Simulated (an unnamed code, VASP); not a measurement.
**Two plane-wave programs on Ir4Pt3**

```
CELL_PARAMETERS angstrom
2.77112 0.00000 0.00000
-1.38556 2.39986 0.00000
0.00000 0.00000 15.80703
ATOMIC_POSITIONS crystal
Ir 0.33333 0.66667 0.35900
Ir 0.66667 0.33333 0.64100
Ir 0.66667 0.33333 0.93220
Ir 0.33333 0.66667 0.06780
Pt 0.00000 0.00000 0.21302
Pt 0.00000 0.00000 0.78698
Pt 0.00000 0.00000 0.50000
```

Alike in both runs: task single point; functional r2SCAN; k mesh 12 × 12 × 2; occupations gaussian, width 0.1 eV; no spin polarisation.

|  | VASP | unnamed code |
| --- | --- | --- |
| version | VASP 6.6.1 | unnamed code |
| potentials or method | VASP PAW PBE potentials, release 64 (Ir, Pt) | scalar-relativistic, plane waves, PAW |
| plane-wave cutoff (eV) | 550 | 500 |
| valence electrons in the cell | 66 | 122 |

|  | VASP | unnamed code | unnamed code less VASP |
| --- | --- | --- | --- |
| gap on the k mesh at the Fermi level (eV) | none | none | - |
| pressure (GPa) | -5.2 | -6.7 | -1.46 |
| traceless stress, the component that is largest in VASP (GPa) | -0.02 | -0.08 | -0.061 |
| rms of the force components (eV/Å) | 0.026 | 0.048 | +0.0220 |

VASP's potentials were made for PBE, not for r2SCAN. Atom by atom the forces differ by 0.025 eV/Å (rms over components). A gap of «none» marks a metal or a gap that the smearing closes. With one functional, cell and mesh, what is left measures potentials, basis and numerics. VASP's potentials hold 66 valence electrons a cell and the unnamed code's 122, so a difference there can come from the potentials and not from the codes.

Spin-orbit coupling is off throughout.

How long it took:

|  | VASP | unnamed code |
| --- | --- | --- |
| wall time | not given | 33 s |
| run on | 1 core | 1 thread |
| processor | virtual AMD Turin | Arm Neoverse V2 |
| launch command | `mpirun -np 1 vasp_std > vasp.out` | `dft run input.yaml --threads 1 --pin off --max-ram 2560MiB --backend cpu --events-out ev --progress --plain --runs-dir out` |

Each time is that of a single run on a shared host, so it is rough. A time includes anything else that the run computed. The unnamed code was a development build.
